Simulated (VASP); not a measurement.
# CuGe4: single point with PBE+D3(BJ)

CuGe4, a slab with vacuum:

```
Ge Cu
1.0
     4.03036    0.00000    0.00000
    -2.01518    3.49039    0.00000
     0.00000    0.00000   21.59841
Ge Cu
4 1
Direct
  0.33333 0.66667 0.18520
  0.00000 0.00000 0.22329
  0.00000 0.00000 0.34431
  0.66667 0.33333 0.37958
  0.11111 0.22222 0.50922
```

```yaml
Program: VASP 6.6.1
Task: single point
Functional: PBE
Dispersion: D3(BJ)
Potentials_or_basis: VASP PAW PBE potentials, release 64 (Ge_d, Cu)
Cutoff: 520 eV
k_mesh: 9 × 9 × 1
Occupations: gaussian, width 0.1 eV
Spin: no spin polarisation
```

```json
{"Largest force": "0.791 eV/Å", "Band gap on the k mesh": "zero (an odd number of electrons rules out a gap without spin polarisation)", "Dispersion energy per atom": "-0.241 eV"}
```

Forces on the atoms (eV/Å):
```
Ge   0.000  0.052  0.175
Ge   0.000 -0.053 -0.013
Ge   0.000 -0.029 -0.195
Ge   0.000 -0.035  0.791
Cu   0.000  0.065 -0.758
```

Levels at points of the mesh, in eV from the Fermi level:
| k point | band 30 | band 31 | band 32 | band 33 | band 34 | band 35 | band 36 | band 37 |
| --- | --- | --- | --- | --- | --- | --- | --- | --- |
| (0.00, 0.00, 0.00) | -0.97 | -0.57 | -0.56 | 0.03 | 0.03 | 0.67 | 1.15 | 1.75 |

Wall time 8.6 min on 1 thread of Intel(R) Xeon(R) 6975P-C (Granite Rapids), with other jobs on the host, peak memory 0.55 GiB.

Caveat: an odd number of electrons without spin polarisation forces a metal; a magnetic or distorted state may lie lower.
